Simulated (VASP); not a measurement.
A run of VASP 6.6.1:

Contents of INCAR:

```
PREC = Accurate
ENCUT = 520
EDIFF = 1E-6
ISMEAR = 0
SIGMA = 0.02
LREAL = False
LASPH = True
NELM = 120
ALGO = Normal
ISIF = 2
LWAVE = False
LCHARG = True
LDIPOL = True
IDIPOL = 3
DIPOL = 0.5 0.5 0.500
GGA = CA
LELF = True
LVHAR = True
LVACPOTAV = True
NBANDS = 11
GGA_COMPAT = False
NELMDL = -8
```

KPOINTS

```
regular mesh
0
Gamma
  9 9 1
```

The input POSCAR:

```
MgO
1.0
    3.3330000000      0.0000000000      0.0000000000
   -1.6665000000      2.8864626708      0.0000000000
    0.0000000000      0.0000000000     28.0000000000
Mg O
1 1
Direct
    0.3333333333      0.6666666667      0.5051071429
    0.6666666667      0.3333333333      0.4948928571
```

Potentials or basis: VASP PAW LDA potentials, release 64 (Mg, O).

The run is started by

```console
$ cat potpaw_LDA.64/Mg/POTCAR potpaw_LDA.64/O/POTCAR > POTCAR
$ mpirun -np 1 vasp_std > vasp.out
```

Hardware: 1 thread of AMD EPYC 7R43 64-Core Processor (Zen 3) (shared host).

Estimate the wall time of this run.

Wall time 86 s on 1 thread of AMD EPYC 7R43 64-Core Processor (Zen 3), with other jobs on the host, peak memory 0.29 GiB. Counts: scf iterations 25, k points 12.
